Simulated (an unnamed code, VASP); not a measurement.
Al12N11 in VASP and in the unnamed code

```
Al N
1.0
     0.00000   -5.74052    0.00000
     4.97144    2.87026    0.00000
     0.00000    0.00000    8.37377
Al N
12 11
Direct
  0.39423 0.33333 0.39161
  0.34005 0.33333 0.85812
  0.69122 0.02488 0.36326
  0.65406 0.98672 0.88004
  0.99968 0.64179 0.36326
  0.00067 0.67995 0.88004
  0.64211 0.64179 0.13674
  0.67928 0.67995 0.61996
  0.93910 0.33333 0.10839
  0.99329 0.33333 0.64188
  0.33366 0.02488 0.13674
  0.33266 0.98672 0.61996
  0.32650 0.33333 0.61706
  0.63808 0.97369 0.11801
  0.67543 0.00733 0.63202
  0.99772 0.69298 0.11801
  0.00144 0.65934 0.63202
  0.69526 0.69298 0.38199
  0.65790 0.65934 0.86798
  0.16667 0.33333 0.25000
  0.00683 0.33333 0.88294
  0.33561 0.97369 0.38199
  0.33190 0.00733 0.86798
```

Change from the starting cell: atom 20 (N) set half-way to the vacancy, atoms relaxed in the symmetry of that start.

Alike in both runs: functional PBE; k mesh 6 × 6 × 2; occupations gaussian, width 0.05 eV; no spin polarisation.

The unnamed code relaxed the structure, and its values are those at the end. VASP's run is a single point on that final structure, the one shown.

|  | VASP | unnamed code |
| --- | --- | --- |
| version | VASP 6.6.1 | unnamed code |
| potentials or method | VASP PAW PBE potentials, release 64 (Al, N) | scalar-relativistic, plane waves, PAW |
| plane-wave cutoff (eV) | 520 | 420 |
| valence electrons in the cell | 91 | 91 |

```csv
,VASP,unnamed code,unnamed code less VASP
gap on the k mesh at the Fermi level (eV),none,none,-
pressure (GPa),3.5,3.7,+0.22
rms of the force components (eV/Å),0.006,0.006,-0.0005
```

A gap of «none» marks a metal or a gap that the smearing closes. The unnamed code's warnings: stress scf threshold loose.

The k mesh is coarse, so the values compare programs but aren't converged.

How long it took:

- unnamed code: 60 s of wall time on 4 threads of an Intel Xeon Platinum 8375C (Ice Lake), started by `dft run input.yaml --threads 4 --pin off --max-ram 9216MiB --backend cpu --events-out ev --progress --plain --runs-dir out`.

Each time is that of a single run on a host shared with other jobs, which can slow it. The unnamed code's time covers its whole relaxation, of 10 steps. The unnamed code was a development build.
